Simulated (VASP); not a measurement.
Wanted: the native input for a VASP 6.6.1 run.

| Item | Value |
| --- | --- |
| Task | single point |
| Functional | PBE |
| Potentials or basis | VASP PAW PBE potentials, release 64 (Li_sv, Nb_sv, O) |
| Cutoff | 750 eV |
| k mesh | 12 × 12 × 4 |
| Occupations | gaussian, width 0.1 eV |
| Spin | no spin polarisation |
| Dipole correction | no |
| Further INCAR settings | ALGO = Normal; EDIFF = 1e-06; NBANDS = 31 |

The structure of LiNbO lies in POSCAR:

```
LiNbO
1.0
    3.4207674712     -0.0000000027      0.0000000000
   -1.7103837333      2.9624715319      0.0000000000
    0.0000000000      0.0000000000     10.4541706169
Li Nb O
2 2 2
Direct
    0.0000000000      0.0000000000      0.5000000000
    0.0000000000      0.0000000000      0.0000000000
    0.3333333333      0.6666666667      0.7500000000
    0.6666666667      0.3333333333      0.2500000000
    0.6666666667      0.3333333333      0.7500000000
    0.3333333333      0.6666666667      0.2500000000
```

The cell was generated, and may not be a known phase.

One way to write it, as run:

INCAR

```
PREC = Accurate
ENCUT = 750
EDIFF = 1E-6
ISMEAR = 0
SIGMA = 0.1
LREAL = False
LASPH = True
NELM = 120
ALGO = Normal
ISIF = 2
LWAVE = False
LCHARG = False
GGA = PE
NBANDS = 31
GGA_COMPAT = False
```

KPOINTS

```
regular mesh
0
Gamma
  12 12 4
```

Potentials or basis: VASP PAW PBE potentials, release 64 (Li_sv, Nb_sv, O).

Launch:

```bash
$ cat potpaw_PBE.64/Li_sv/POTCAR potpaw_PBE.64/Nb_sv/POTCAR potpaw_PBE.64/O/POTCAR > POTCAR
$ mpirun -np 1 vasp_std > vasp.out
```

Results of the run:

```json
{"Pressure": "-0.3 GPa", "Band gap on the k mesh": "zero (bands 22 and 23 overlap by 1.51 eV)"}
```

Run time: 7.1 min on 1 thread of Oxide Virtual Turin-like Processor (shared host), peak memory 0.44 GiB.
